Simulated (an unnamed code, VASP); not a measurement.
**Li2Se in VASP and in the unnamed code**

```
Se Li
1.0
     0.00000    2.99352    2.99352
     2.99352    0.00000    2.99352
     2.99352    2.99352    0.00000
Se Li
1 2
Direct
  0.00000 0.00000 0.00000
  0.25000 0.25000 0.25000
  0.75000 0.75000 0.75000
```

Alike in both runs: task single point; functional PBE; k mesh 2 × 2 × 2; no spin polarisation.

```csv
,VASP,unnamed code
version,VASP 6.6.1,unnamed code
potentials or method,"VASP PAW PBE potentials, release 64 (Se, Li_sv)",plane waves
plane-wave cutoff (eV),750,420
occupations,"gaussian, width 0.01 eV",fixed
valence electrons in the cell,12,22
```

The unnamed code gave:

```
gap on the k mesh at the Fermi level (eV) : 2.86
pressure (GPa)                            : 3.0
```

Question: Which values does VASP return?

Answer: gap on the k mesh at the Fermi level (eV): 2.86; pressure (GPa): 2.9.

VASP's potentials hold 12 valence electrons a cell and the unnamed code's 22, so a difference there can come from the potentials and not from the codes.

The k mesh is coarse, so the values compare programs but aren't converged.

How long it took:

|  | VASP | unnamed code |
| --- | --- | --- |
| wall time | not given | 0.53 s |
| run on | 1 core | 4 threads |
| processor | Intel Xeon 8259CL | Arm Neoverse N1 |
| launch command | `mpirun -np 1 vasp_std > vasp.out` | `dft run input.yaml --threads 4 --pin off --max-ram 3686MiB --backend cpu --events-out ev --progress --plain --runs-dir out` |

Each run was timed once on a host shared with other jobs, which can slow it. A run may also have computed things that aren't shown. The unnamed code was a development build. These times show the scale of the cost.
